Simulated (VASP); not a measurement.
## CsI: single point with LDA

CsI:

```
Cs I
1.0
     4.60808    0.00000    0.00000
     0.00000    4.60808    0.00000
     0.00000    0.00000    4.60808
Cs I
1 1
Direct
  0.00000 0.00000 0.00000
  0.50000 0.50000 0.50000
```

```
Program             : VASP 6.6.1
Task                : single point
Functional          : LDA
Potentials or basis : VASP PAW LDA potentials, release 64 (Cs_sv, I)
Cutoff              : 500 eV
k mesh              : 2 × 2 × 2
Occupations         : gaussian, width 0.01 eV
Spin                : no spin polarisation
```

```yaml
Pressure: -0.7 GPa
Band_gap_on_the_k_mesh: 3.36 eV (least direct gap 3.46 eV)
```

Levels at points of the mesh, in eV from the valence-band top:
```
           k point  band 5  band 6  band 7  band 8  band 9  band 10  band 11  band 12
(0.00, 0.00, 0.00)   -7.22   -0.10   -0.10   -0.10    3.36     3.89     3.89     7.49
(0.50, 0.00, 0.00)   -7.17   -1.60   -0.25   -0.25    4.85     6.03     6.29     6.59
(0.50, 0.50, 0.00)   -7.13   -0.88   -0.88    0.00    3.87     4.60     5.83     5.83
(0.50, 0.50, 0.50)   -7.47   -1.31   -1.31   -1.31    6.77     6.77     6.77     7.50
```

Wall time 12 s on 1 thread of Intel Xeon 8259CL (shared host), peak memory 0.13 GiB.

Caveat: the k points lie up to 0.68 Å⁻¹ apart; spin-orbit coupling is left out, which moves the levels of the heavy elements. A hybrid or GW would open this gap; LDA tends to underestimate it.
